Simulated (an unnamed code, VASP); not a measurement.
# One calculation of Cr, two programs

```xyz
4
Lattice="3.7926 0.0000 0.0000 -1.8963 3.2845 0.0000 0.0000 0.0000 4.3331" Properties=species:S:1:pos:R:3 pbc="T T T"
Cr    0.0000    0.0000    1.0833
Cr    0.0000    0.0000    3.2498
Cr    0.0000    2.1896    3.2498
Cr    1.8963    1.0948    1.0833
```

Alike in both runs: functional r2SCAN; k mesh 15 × 15 × 10; occupations gaussian, width 0.1 eV; no spin polarisation.

The unnamed code relaxed the structure, and its values are those at the end. VASP's run is a single point on that final structure, the one shown.

```csv
,VASP,unnamed code
version,VASP 6.6.1,unnamed code
potentials or method,"VASP PAW PBE potentials, release 64 (Cr_pv)","scalar-relativistic, plane waves, PAW"
plane-wave cutoff (eV),520,500
valence electrons in the cell,48,56
```

```tsv
	VASP	unnamed code	unnamed code less VASP
gap on the k mesh at the Fermi level (eV)	none	none	-
pressure (GPa)	1.4	0.0	-1.34
```

VASP's potentials were made for PBE, not for r2SCAN. A gap of «none» marks a metal or a gap that the smearing closes. With one functional, cell and mesh, what is left measures potentials, basis and numerics. VASP's potentials hold 48 valence electrons a cell and the unnamed code's 56, so a difference there can come from the potentials and not from the codes.
